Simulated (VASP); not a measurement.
# Al2RhI4 (P6/mmm) in VASP: further runs

Al2RhI4 is run at these levels: PBE; tasks: single point.

Program: VASP 6.6.1. These are calculated values, not measurements. Logs are shortened: lines on timing, memory, paths and dates and some standing lists are left out, and cuts for length are marked.

### Step 1. The cell of the first run

It takes space group P6/mmm (No. 191, hexagonal). Conventional cell: a = 5.235 Å, b = 5.235 Å, c = 10.258 Å, α = 90.00°, β = 90.00°, γ = 120.00°. Al (site symmetry -6m2) has 2 I at 2.92 Å and 3 Al at 3.02 Å and 3 Rh at 3.02 Å within 3.9 Å. Within 4.0 Å of Rh (site symmetry 6/mmm) lie 6 Al at 3.02 Å. Within 3.9 Å of I (site symmetry 3m) lie 1 Al at 2.92 Å and 3 I at 3.02 Å.

The cell was built from a structure type or drawn by symmetry, and may not be a known phase.

### Step 2. Single point, PBE, collinear spin, ferromagnetic start

INCAR reads:

```
PREC = Accurate
ENCUT = 520
EDIFF = 1E-6
ISMEAR = 0
SIGMA = 0.2
LREAL = F
LASPH = T
NELM = 150
ALGO = Normal
ISIF = 2
LWAVE = F
LCHARG = F
ISPIN = 2
MAGMOM = 0 0 1 0 0 0 0
LORBIT = 11
LMAXMIX = 4
GGA = PE
NBANDS = 38
```

KPOINTS reads:

```
regular mesh
0
Gamma
  3 3 2
```

POSCAR reads:

```
Al2RhI4
1.0
    5.2348619713      0.0000000000      0.0000000000
   -2.6174309857      4.5335234525      0.0000000000
    0.0000000000      0.0000000000     10.2575235955
Al Rh I
2 1 4
Direct
    0.3333333333      0.6666666667      0.5000000000
    0.6666666667      0.3333333333      0.5000000000
    0.0000000000      0.0000000000      0.5000000000
    0.3333333333      0.6666666667      0.7850253388
    0.3333333333      0.6666666667      0.2149746612
    0.6666666667      0.3333333333      0.2149746612
    0.6666666667      0.3333333333      0.7850253388
```

Potentials or basis: VASP PAW PBE potentials, release 64 (Al, Rh_pv, I).

On the command line:

```console
$ cat potpaw_PBE.64/Al/POTCAR potpaw_PBE.64/Rh_pv/POTCAR potpaw_PBE.64/I/POTCAR > POTCAR
$ mpirun -np 1 vasp_std > vasp.out
```

OUTCAR:

```text
PREC = Accurate
   ENCUT = 520
   EDIFF = 1E-6
   ISMEAR = 0
   LREAL = F
   LASPH = T
   NELM = 150
   ISIF = 2
   ISPIN = 2
   LORBIT = 11
   GGA = PE

 ion  position               nearest neighbor table
   1  0.333  0.667  0.500-   4 2.92   5 2.92   2 3.02   3 3.02   2 3.02   3 3.02   3 3.02   2 3.02

   2  0.667  0.333  0.500-   6 2.92   7 2.92   1 3.02   3 3.02   1 3.02   3 3.02   3 3.02   1 3.02

   3  0.000  0.000  0.500-   1 3.02   2 3.02   2 3.02   1 3.02   2 3.02   1 3.02
   4  0.333  0.667  0.785-   1 2.92   7 3.02   7 3.02   7 3.02
   5  0.333  0.667  0.215-   1 2.92   6 3.02   6 3.02   6 3.02
   6  0.667  0.333  0.215-   2 2.92   5 3.02   5 3.02   5 3.02
   7  0.667  0.333  0.785-   2 2.92   4 3.02   4 3.02   4 3.02

  LATTYP: Found a hexagonal cell.
 ALAT       =     5.2348619713
 C/A-ratio  =     1.9594640034

  Lattice vectors:

 A1 = (   5.2348619713,   0.0000000000,   0.0000000000)
 A2 = (  -2.6174309857,   4.5335234525,   0.0000000000)
 A3 = (   0.0000000000,   0.0000000000,  10.2575235955)

Analysis of symmetry for initial positions (statically):
=====================================================================
 Subroutine PRICEL returns:
 Original cell was already a primitive cell.

 Routine SETGRP: Setting up the symmetry group for a
 hexagonal supercell.

 Subroutine GETGRP returns: Found 24 space group operations
 (whereof 24 operations were pure point group operations)
 out of a pool of 24 trial point group operations.

The static configuration has the point symmetry D_6h.

Analysis of symmetry for dynamics (positions and initial velocities):
=====================================================================
 Subroutine PRICEL returns:
 Original cell was already a primitive cell.

 Routine SETGRP: Setting up the symmetry group for a
 hexagonal supercell.

 Subroutine GETGRP returns: Found 24 space group operations
 (whereof 24 operations were pure point group operations)
 out of a pool of 24 trial point group operations.

The dynamic configuration has the point symmetry D_6h.

Analysis of structural, dynamic, and magnetic symmetry:
=====================================================================
 Subroutine PRICEL returns:
 Original cell was already a primitive cell.

 Routine SETGRP: Setting up the symmetry group for a
 hexagonal supercell.

 Subroutine GETGRP returns: Found 24 space group operations
 (whereof 24 operations were pure point group operations)
 out of a pool of 24 trial point group operations.

The overall configuration has the point symmetry D_6h.

 Subroutine INISYM returns: Found 24 space group operations
 (whereof 24 operations are pure point group operations),
 and found     1 'primitive' translations

----------------------------------------------------------------------------------------

                                     Primitive cell

  volume of cell :     243.4353

  direct lattice vectors                    reciprocal lattice vectors
     5.234861971  0.000000000  0.000000000     0.191027004  0.110289492  0.000000000
    -2.617430986  4.533523452  0.000000000     0.000000000  0.220578985  0.000000000
     0.000000000  0.000000000 10.257523596     0.000000000  0.000000000  0.097489417

  length of vectors
     5.234861971  5.234861971 10.257523596     0.220578985  0.220578985  0.097489417

  position of ions in fractional coordinates (direct lattice)
     0.333333333  0.666666667  0.500000000
     0.666666667  0.333333333  0.500000000
     0.000000000  0.000000000  0.500000000
     0.333333333  0.666666667  0.785025339
     0.333333333  0.666666667  0.214974661
     0.666666667  0.333333333  0.214974661
     0.666666667  0.333333333  0.785025339

  ion indices of the primitive-cell ions
   primitive index   ion index
                 1           1
                 2           2
                 3           3
                 4           4
                 5           5
[... 33 lines left out ...]
  0.333333  0.333333  0.000000      2.000000
  0.000000  0.000000  0.500000      1.000000
  0.333333  0.000000  0.500000      6.000000
  0.333333  0.333333  0.500000      2.000000
   k-points           NKPTS =      6   k-points in BZ     NKDIM =      6   number of bands    NBANDS=     38
   number of dos      NEDOS =    301   number of ions     NIONS =      7
   total plane-waves  NPLWV = 128000
   dimension x,y,z NGX =    40 NGY =   40 NGZ =   80
   dimension x,y,z NGXF=    80 NGYF=   80 NGZF=  160
   ions per type =               2   1   4
   NGX,Y,Z   is equivalent  to a cutoff of  12.70, 12.70, 12.97 a.u.
   NGXF,Y,Z  is equivalent  to a cutoff of  25.41, 25.41, 25.93 a.u.
 SYSTEM =  unknown system
   PREC   = accura    normal or accurate (medium, high low for compatibility)
   ISTART =      0    job   : 0-new  1-cont  2-samecut
   ICHARG =      2    charge: 1-file 2-atom 10-const
   ISPIN  =      2    spin polarized calculation?
   LNONCOLLINEAR =      F non collinear calculations
   LSORBIT =      F    spin-orbit coupling
   LASPH  =      T    aspherical Exc in radial PAW
   ENCUT  =  520.0 eV  38.22 Ry    6.18 a.u.   9.73  9.73 19.07*2*pi/ulx,y,z
   NELM   =    150;   NELMIN=  2; NELMDL= -5     # of ELM steps
   EDIFF  = 0.1E-05   stopping-criterion for ELM
   LREAL  =      F    real-space projection
   EDIFFG = 0.1E-04   stopping-criterion for IOM
   NSW    =      0    number of steps for IOM
   IBRION =     -1    ionic relax: 0-MD 1-quasi-New 2-CG
   NFREE  =      0    steps in history (QN), initial steepest desc. (CG)
   ISIF   =      2    stress and relaxation
   ISYM   =      2    0-nonsym 1-usesym 2-fastsym
   POTIM  = 0.5000    time-step for ionic-motion
   TEBEG  =    0.0;   TEEND  =   0.0 temperature during run
   PSTRESS=    0.0 pullay stress
   NELECT =      49.0000    total number of electrons
   NUPDOWN=      -1.0000    fix difference up-down
   EMIN   =  10.00;   EMAX   =-10.00  energy-range for DOS
   EFERMI =   0.00;   METHOD = LEGACY
   ISMEAR =     0;   SIGMA  =   0.20  broadening in eV -4-tet -1-fermi 0-gaus
   EFERMI_NEDOS =   21; number of points for ismear=-14 and -15
   IALGO  =     38    algorithm
   IMIX   =      4    mixing-type and parameters
     AMIX     =   0.40;   BMIX     =  1.00
     AMIX_MAG =   1.60;   BMIX_MAG =  1.00
  volume/ion in A,a.u.               =      34.78       234.68
  Fermi-wavevector in a.u.,A,eV,Ry     =   0.959428  1.813056 12.524187  0.920502
  Thomas-Fermi vector in A             =   2.088623
   LORBIT       =     11    0 simple, 1 ext, 2 COOP (PROOUT), +10 PAW based schemes
   GGA     = PE    functional components
   LHFCALC =     F    Hartree Fock is set to
   AEXX    =    0.0000 exact exchange contribution
   IVDW    =     0    specifies the selected vdW correction
   LEPSILON=     F    determine dielectric tensor
   LRPA    =     F    only Hartree local field effects (RPA)
 spin polarized calculation
 Gauss-broadening in eV      SIGMA  =   0.20
  energy-cutoff  :      520.00
  volume of cell :      243.44
 maximum number of plane-waves:      6567
 NGX is ok and might be reduce to    40
   NGX = 19   NGY = 19   NGZ = 39

 number of electron      49.0000001 magnetization       0.0042380

 number of electron      49.0000001 magnetization      -0.0022950

 Free energy of the ion-electron system (eV)
  ---------------------------------------------------
  ext. energy  EPLUGINS =         0.00000000
  ---------------------------------------------------
  free energy    TOTEN  =       -17.29983950 eV

  energy without entropy =      -17.14291399  energy(sigma->0) =      -17.22137675

 E-fermi :   3.7800     XC(G=0):  -8.2104

 val. band max:        3.6450195204   @ k =   0.3333   0.0000   0.5000
 cond. band min:       3.8256419651   @ k =   0.3333   0.0000   0.0000
 fundamental gap:      0.1806224447
 Fermi energy:         3.7799545667

 spin component 1

 k-point     1 :       0.0000    0.0000    0.0000
  band No.  band energies     occupation
      1     -41.2228      1.00000
      2     -41.2228      1.00000
      3     -40.9293      1.00000
      4     -10.8008      1.00000
      5     -10.7310      1.00000
      6      -7.8193      1.00000
[... 223 lines left out ...]
     35       9.4291      0.00000
     36      10.6942      0.00000
 Fermi energy:         3.7799545667

 spin component 2

 k-point     1 :       0.0000    0.0000    0.0000
  band No.  band energies     occupation
      1     -41.2233      1.00000
      2     -41.2233      1.00000
      3     -40.9300      1.00000
      4     -10.8009      1.00000
      5     -10.7311      1.00000
      6      -7.8194      1.00000
[... 223 lines left out ...]
     35       9.4289      0.00000
     36      10.6941      0.00000
 [bands above 36 left out]

------------------------ aborting loop because EDIFF is reached ----------------------------------------

  FORCE on cell =-STRESS in cart. coord.  units (eV):
  Direction    XX          YY          ZZ          XY          YZ          ZX
  --------------------------------------------------------------------------------------
  -------------------------------------------------------------------------------------
  Total       -0.4727851     -0.4727851      0.2512449      0.0000000      0.0000000      0.0000000
  in kB       -3.1116497     -3.1116497      1.6535762      0.0000000      0.0000000      0.0000000
  external PRESSURE =      -1.5232411 kB  Pullay stress =       0.0000000 kB

 VOLUME and BASIS-vectors are now :
 -----------------------------------------------------------------------------
  energy-cutoff  :      520.00
  volume of cell :      243.44
      direct lattice vectors                 reciprocal lattice vectors
     5.234861971  0.000000000  0.000000000     0.191027004  0.110289492  0.000000000
    -2.617430986  4.533523452  0.000000000     0.000000000  0.220578985  0.000000000
     0.000000000  0.000000000 10.257523596     0.000000000  0.000000000  0.097489417

 POSITION                                       TOTAL-FORCE (eV/Angst)
 -----------------------------------------------------------------------------------
     -0.00000      3.02235      5.12876         0.000000      0.000000      0.000000
      2.61743      1.51117      5.12876         0.000000      0.000000     -0.000000
      0.00000      0.00000      5.12876         0.000000      0.000000      0.000000
     -0.00000      3.02235      8.05242         0.000000     -0.000000     -0.027566
     -0.00000      3.02235      2.20511         0.000000      0.000000      0.027566
      2.61743      1.51117      2.20511        -0.000000      0.000000      0.027566
      2.61743      1.51117      8.05242        -0.000000     -0.000000     -0.027566
 -----------------------------------------------------------------------------------
    total drift:                               -0.000000     -0.000000      0.000000

  FREE ENERGIE OF THE ION-ELECTRON SYSTEM (eV)
  ---------------------------------------------------
  free  energy   TOTEN  =       -17.2998395041 eV

  energy  without entropy=      -17.1429139886  energy(sigma->0) =      -17.22137675

 total charge

# of ion       s       p       d       tot
------------------------------------------
    1        0.425   0.256   0.000   0.681
    2        0.425   0.256   0.000   0.681
    3        0.243   6.070   7.208  13.521
    4        1.556   2.655   0.047   4.257
    5        1.556   2.655   0.047   4.257
    6        1.556   2.655   0.047   4.257
    7        1.556   2.655   0.047   4.257
--------------------------------------------------
tot          7.315  17.201   7.395  31.912

 magnetization (x)

# of ion       s       p       d       tot
------------------------------------------
    1        0.000  -0.000   0.000  -0.000
    2        0.000  -0.000   0.000  -0.000
    3       -0.000  -0.000  -0.002  -0.002
    4       -0.000  -0.000  -0.000  -0.000
    5       -0.000  -0.000  -0.000  -0.000
    6       -0.000  -0.000  -0.000  -0.000
    7       -0.000  -0.000  -0.000  -0.000
--------------------------------------------------
tot         -0.000  -0.000  -0.002  -0.003
```

Run time: 2 min. Hardware: 1 thread of Intel Xeon 6975P-C (Granite Rapids), shared host; peak memory 0.48 GiB.

Results:

```
Free energy                                           : -17.2998 eV
Pressure                                              : -0.2 GPa
Largest force                                         : 0.028 eV/Å
Net moment                                            : 0.00 μB per cell
Valence electrons inside the program's atomic spheres : Al 0.68; Rh 13.52; I 4.26
```

Forces on the atoms (eV/Å):
```
Al   0.000  0.000  0.000
Al   0.000  0.000  0.000
Rh   0.000  0.000  0.000
I    0.000  0.000 -0.028
I    0.000  0.000  0.028
I    0.000  0.000  0.028
I    0.000  0.000 -0.028
```

Stress tensor (GPa, compression positive):
```
-0.31  0.00  0.00
 0.00 -0.31  0.00
 0.00  0.00  0.17
```

Caveat: the k points lie up to 0.46 Å⁻¹ apart; spin-orbit coupling is left out, which moves the levels of the heavy elements; this functional lacks dispersion, which binds the layers, so the pressure and a relaxed spacing across them are unreliable.

### Step 3. Single point, PBE, collinear spin, ferromagnetic start

This run uses another cell than the first one, of 31.25 Å³/atom.

INCAR reads:

```
PREC = Accurate ; ENCUT = 500
EDIFF = 1E-6 ; ISMEAR = 0
SIGMA = 0.2 ; LREAL = F
LASPH = T ; NELM = 200
ALGO = Normal ; ISIF = 2
LWAVE = F ; LCHARG = F
ISPIN = 2 ; MAGMOM = 0 0 1 0 0 0 0
LORBIT = 11 ; LMAXMIX = 4
GGA = PE ; NBANDS = 38
GGA_COMPAT = F
```

KPOINTS reads:

```
regular mesh
0
Gamma
  4 4 2
```

POSCAR reads:

```
Al2RhI4
1.0
    5.7447797926      0.0000000000      0.0000000000
   -2.8723898963      4.9751252395      0.0000000000
    0.0000000000      0.0000000000      7.6545012662
Al Rh I
2 1 4
Direct
    0.0000000000      0.0000000000      0.8196257355
    0.0000000000      0.0000000000      0.1803742645
    0.0000000000      0.0000000000      0.5000000000
    0.3333333333      0.6666666667      0.2536940238
    0.3333333333      0.6666666667      0.7463059762
    0.6666666667      0.3333333333      0.7463059762
    0.6666666667      0.3333333333      0.2536940238
```

Potentials or basis: VASP PAW PBE potentials, release 64 (Al, Rh_pv, I).

On the command line:

```console
$ cat potpaw_PBE.64/Al/POTCAR potpaw_PBE.64/Rh_pv/POTCAR potpaw_PBE.64/I/POTCAR > POTCAR
$ mpirun -np 1 vasp_std > vasp.out
```

Wall time 75 s (1 thread of Intel Xeon 6975P-C (Granite Rapids), shared host); peak memory 0.43 GiB.

Results (log left out):

- Free energy: -17.2379 eV
- Pressure: 0.0 GPa
- Largest force: 0.067 eV/Å
- Net moment: 0.00 μB per cell
- Valence electrons inside the program's atomic spheres: Al 0.72; Rh 13.70; I 4.23

Forces on the atoms (eV/Å):
```
Al   0.000  0.000 -0.067
Al   0.000  0.000  0.067
Rh   0.000  0.000  0.000
I    0.000  0.000  0.017
I    0.000  0.000 -0.017
I    0.000  0.000 -0.017
I    0.000  0.000  0.017
```

Stress tensor (GPa, compression positive):
```
-0.16  0.00  0.00
 0.00 -0.16  0.00
 0.00  0.00  0.18
```

Levels at points of the mesh, in eV from the Fermi level:
Spin up:
```tsv
k point	band 21	band 22	band 23	band 24	band 25	band 26	band 27	band 28	band 29	band 30
(0.00, 0.00, 0.00)	-1.41	-0.40	-0.40	-0.25	-0.25	0.11	0.69	3.06	3.06	4.73
(0.50, 0.00, 0.00)	-0.49	-0.46	-0.39	-0.28	-0.14	0.12	0.55	1.89	2.24	3.42
(0.00, 0.00, 0.50)	-1.13	-0.48	-0.48	-0.37	-0.37	-0.29	0.90	3.31	3.31	3.36
(0.50, 0.00, 0.50)	-0.98	-0.68	-0.35	-0.32	0.24	0.55	0.89	2.13	2.22	2.88
```
Spin down:
| k point | band 21 | band 22 | band 23 | band 24 | band 25 | band 26 | band 27 | band 28 | band 29 | band 30 |
| --- | --- | --- | --- | --- | --- | --- | --- | --- | --- | --- |
| (0.00, 0.00, 0.00) | -1.41 | -0.40 | -0.40 | -0.25 | -0.25 | 0.11 | 0.69 | 3.06 | 3.06 | 4.73 |
| (0.50, 0.00, 0.00) | -0.49 | -0.46 | -0.39 | -0.28 | -0.14 | 0.12 | 0.55 | 1.89 | 2.24 | 3.42 |
| (0.00, 0.00, 0.50) | -1.13 | -0.48 | -0.48 | -0.37 | -0.37 | -0.29 | 0.90 | 3.31 | 3.31 | 3.36 |
| (0.50, 0.00, 0.50) | -0.98 | -0.68 | -0.35 | -0.32 | 0.24 | 0.55 | 0.89 | 2.13 | 2.22 | 2.88 |

Caveat: the k points lie up to 0.41 Å⁻¹ apart; spin-orbit coupling is left out, which moves the levels of the heavy elements.

### Step 4. Single point, PBE, collinear spin, ferromagnetic start

This run uses another cell than the first one, of 31.56 Å³/atom.

INCAR reads:

```
  ALGO = Normal
  EDIFF = 1E-6
  ENCUT = 500
  GGA = PE
  GGA_COMPAT = F
  ISIF = 2
  ISMEAR = 0
  ISPIN = 2
  LASPH = T
  LCHARG = F
  LMAXMIX = 4
  LORBIT = 11
  LREAL = F
  LWAVE = F
  MAGMOM = 0 0 1 0 0 0 0
  NBANDS = 38
  NELM = 200
  PREC = Accurate
  SIGMA = 0.2
```

KPOINTS reads:

```
k-points
0
Gamma
  4 4 2
```

POSCAR reads:

```
Al2RhI4
1.0
    5.2994352787      0.0000000000      0.0000000000
   -2.6497176394      4.5894455771      0.0000000000
    0.0000000000      0.0000000000      9.0846752156
Al Rh I
2 1 4
Direct
    0.3333333333      0.6666666667      0.5000000000
    0.6666666667      0.3333333333      0.5000000000
    0.0000000000      0.0000000000      0.0000000000
    0.0000000000      0.0000000000      0.2959951870
    0.0000000000      0.0000000000      0.7040048130
    0.3333333333      0.6666666667      0.0000000000
    0.6666666667      0.3333333333      0.0000000000
```

On the command line:

```console
$ cat potpaw_PBE.64/Al/POTCAR potpaw_PBE.64/Rh_pv/POTCAR potpaw_PBE.64/I/POTCAR > POTCAR
$ mpirun -np 1 vasp_std > vasp.out
```

It took 70 s on 1 thread of Intel Xeon 6975P-C (Granite Rapids), shared host; peak memory 0.45 GiB.

Results (log left out):

* Free energy: -19.0283 eV
* Pressure: -0.4 GPa
* Largest force: 0.075 eV/Å
* Net moment: 0.00 μB per cell
* Valence electrons inside the program's atomic spheres: Al 0.73; Rh 13.65; I 4.25, 4.22 (each value once)

Forces in eV/Å, atoms in the order of the input:
```
Al   0.000  0.000  0.000
Al   0.000  0.000  0.000
Rh   0.000  0.000  0.000
I    0.000  0.000 -0.075
I    0.000  0.000  0.075
I    0.000  0.000  0.000
I    0.000  0.000  0.000
```

Stress tensor (GPa, compression positive):
```
-0.34  0.00  0.00
 0.00 -0.34  0.00
 0.00  0.00 -0.49
```

Levels at points of the mesh, in eV from the Fermi level:
Spin up:
```csv
k point,band 21,band 22,band 23,band 24,band 25,band 26,band 27,band 28
"(0.00, 0.00, 0.00)",-0.94,-0.94,-0.68,-0.57,-0.32,-0.32,-0.22,-0.22
"(0.50, 0.00, 0.00)",-1.31,-1.09,-1.01,-1.01,-0.01,0.60,1.56,1.86
"(0.00, 0.00, 0.50)",-1.25,-1.25,-0.54,-0.40,-0.30,-0.30,-0.25,-0.25
"(0.50, 0.00, 0.50)",-1.34,-1.32,-1.31,-0.47,0.70,0.88,1.50,1.56
```
Spin down:
```
           k point  band 22  band 23  band 24  band 25  band 26  band 27
(0.00, 0.00, 0.00)    -0.94    -0.68    -0.57    -0.32    -0.32    -0.22
(0.50, 0.00, 0.00)    -1.09    -1.01    -1.01    -0.01     0.60     1.56
(0.00, 0.00, 0.50)    -1.25    -0.54    -0.40    -0.30    -0.30    -0.25
(0.50, 0.00, 0.50)    -1.32    -1.31    -0.47     0.70     0.88     1.50
```

Caveat: spin-orbit coupling is left out, which moves the levels of the heavy elements.

### Step 5. The runs side by side

```csv
cell,k mesh,cutoff (eV),gap on the mesh (eV),pressure (GPa),moment (μB),largest force (eV/Å)
"a = 5.235, b = 5.235, c = 10.258 Å, angles 90.0, 90.0, 120.0°, 7 atoms, atomic positions A",3 × 3 × 2,520,none,-0.2,0.00,0.03
"a = 5.745, b = 5.745, c = 7.655 Å, angles 90.0, 90.0, 120.0°, 7 atoms, atomic positions B",4 × 4 × 2,500,none,0.0,0.00,0.07
"a = 5.299, b = 5.299, c = 9.085 Å, angles 90.0, 90.0, 120.0°, 7 atoms, atomic positions C",4 × 4 × 2,500,none,-0.4,0.00,0.08
```

Alike in all rows: task single point; level PBE; potentials or basis VASP PAW PBE potentials, release 64 (Al, Rh_pv, I); spin collinear, ferromagnetic start; smearing gaussian 0.2 eV.

Caveats: some runs use coarse meshes; spin-orbit coupling is left out, which moves the levels of the heavy elements; this functional lacks dispersion, which binds the layers, so the pressure and a relaxed spacing across them are unreliable (at least some runs).

Absolute energies hang on the potentials; compare differences alone.
